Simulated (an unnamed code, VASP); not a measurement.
## Two plane-wave programs on Si3B5

Contents of INCAR:

```
  ALGO = Normal
  EDIFF = 1E-7
  EDIFFG = -0.025
  ENCUT = 600
  GGA = PE
  IBRION = 2
  ISIF = 3
  ISMEAR = 0
  LASPH = T
  LCHARG = F
  LREAL = F
  LWAVE = F
  NELM = 60
  NSW = 80
  PREC = Accurate
  SIGMA = 0.2
```

KPOINTS

```
k-points
0
Gamma
  6 6 4
```

The input POSCAR:

```
Si3B5
1.0
    3.1026673737      0.0234117922     -0.0356929219
    0.0234117922      3.2153418887     -0.0191405210
   -0.1019683671     -0.0546810844      9.0281418020
Si B
3 5
Direct
   -0.0089276700      0.0069883526      0.0005644097
    0.4964496252      0.0060940794      0.1970787609
   -0.0138989598      0.5229614444      0.8089561771
    0.5076456897      0.4741499129      0.6666466534
    0.4945953920      0.4885948682      0.3311022555
    1.0389850135      0.4925467025      0.3960454579
   -0.0022503025      0.9852306519      0.5047000852
    0.4874012118      0.0234339880      0.5949062002
```

Input for the unnamed code:

```yaml
crystal:
  lattice:
    - [3.1026673737, 0.0234117922, -0.0356929219]
    - [0.0234117922, 3.2153418887, -0.019140521]
    - [-0.1019683671, -0.0546810844, 9.028141802]
  atoms:
    - { symbol: Si, position: [-0.00892767, 0.0069883526, 0.0005644097] }
    - { symbol: Si, position: [0.4964496252, 0.0060940794, 0.1970787609] }
    - { symbol: Si, position: [-0.0138989598, 0.5229614444, 0.8089561771] }
    - { symbol: B, position: [0.5076456897, 0.4741499129, 0.6666466534] }
    - { symbol: B, position: [0.494595392, 0.4885948682, 0.3311022555] }
    - { symbol: B, position: [1.0389850135, 0.4925467025, 0.3960454579] }
    - { symbol: B, position: [-0.0022503025, 0.9852306519, 0.5047000852] }
    - { symbol: B, position: [0.4874012118, 0.023433988, 0.5949062002] }
basis:
  ecutwfc: 420
kpoints:
  mp_grid: { grid: [6, 6, 4] }
hamiltonian:
  xc: pbe
scf:
  occupations: { method: gaussian, width: 0.2 }
  lower_state_search: "off"
output:
  forces: true
  stress: true
  eigenvalues: true
relax:
  adjacent_minimum: "off"
  f_tol: 0.025
  max_steps: 60
  cell: { stress_tol: 0.25 }
```

Change from the starting cell: cell x1, atoms moved at random (sigma 0.05 Å) and cell strained at random (1.5 %), then relaxed without symmetry.

Alike in both runs: task relaxation of cell and atoms; functional PBE; k mesh 6 × 6 × 4; occupations gaussian, width 0.2 eV; no spin polarisation.

|  | VASP | unnamed code |
| --- | --- | --- |
| version | VASP 6.6.1 | unnamed code |
| potentials or method | VASP PAW PBE potentials, release 64 (Si, B) | scalar-relativistic, plane waves, PAW |
| plane-wave cutoff (eV) | 600 | 420 |
| valence electrons in the cell | 27 | 27 |

The unnamed code gave:

```
gap on the k mesh at the Fermi level, each at its own relaxed structure (eV)  : none
relaxed volume (Å³/atom)                                                      : 10.88
relaxed length of the cell vector where the two differ most in proportion (Å) : 3.339
```

Q: What did VASP give for the same quantities?

A: gap on the k mesh at the Fermi level, each at its own relaxed structure (eV): none; relaxed volume (Å³/atom): 10.88; relaxed length of the cell vector where the two differ most in proportion (Å): 3.326.

A gap of «none» marks a metal or a gap that the smearing closes.

Time and hardware:

|  | unnamed code | VASP |
| --- | --- | --- |
| wall time | 99 s | not given |
| run on | 1 thread | 1 core |
| processor | AMD EPYC 9R45 (Zen 5) | Intel Xeon 6975P-C (Granite Rapids) |
| launch command | `dft run input.yaml --threads 1 --pin off --max-ram 2560MiB --backend cpu --events-out ev --progress --plain --runs-dir out` | `mpirun -np 1 vasp_std > vasp.out` |

Each run was timed once on a shared host, so it is rough. The unnamed code's time covers its whole relaxation, of 24 steps. The unnamed code was a development build. These times show the scale of the cost.
